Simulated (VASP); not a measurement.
Input of a VASP 6.6.1 run:

INCAR

```
PREC = Accurate ; ENCUT = 600
EDIFF = 1E-6 ; ISMEAR = 0
SIGMA = 0.1 ; LREAL = False
LASPH = True ; NELM = 120
ALGO = Normal ; ISIF = 2
LWAVE = False ; LCHARG = False
GGA = PS ; NBANDS = 16
GGA_COMPAT = False
```

The input KPOINTS:

```
regular mesh
0
Gamma
  8 8 8
```

The input POSCAR:

```
TiN
1.0
    0.0000000000      2.1206234500      2.1206234500
    2.1206234500      0.0000000000      2.1206234500
    2.1206234500      2.1206234500      0.0000000000
Ti N
1 1
Direct
    0.0000000000      0.0000000000      0.0000000000
    0.5000000000      0.5000000000      0.5000000000
```

Potentials or basis: VASP PAW PBE potentials, release 64 (Ti_sv, N).

The run is started by

```bash
$ cat potpaw_PBE.64/Ti_sv/POTCAR potpaw_PBE.64/N/POTCAR > POTCAR
$ mpirun -np 1 vasp_std > vasp.out
```

Task: What does it give for the pressure?

Result: -7.0 GPa.

Task: What does it give for the band gap on the k mesh?

Result: Zero (an odd number of electrons rules out a gap without spin polarisation).

Caveat: the cell stands under tension; the PAW data sets were made with another functional, which shifts forces and pressure a little; an odd number of electrons without spin polarisation forces a metal; a magnetic or distorted state may lie lower.

Time and hardware: the PBEsol single point behind this (2 atoms in its input) took 9.6 s (wall time) on one MPI rank of Intel Xeon 8481C. The host was shared with other jobs, which can slow a run.
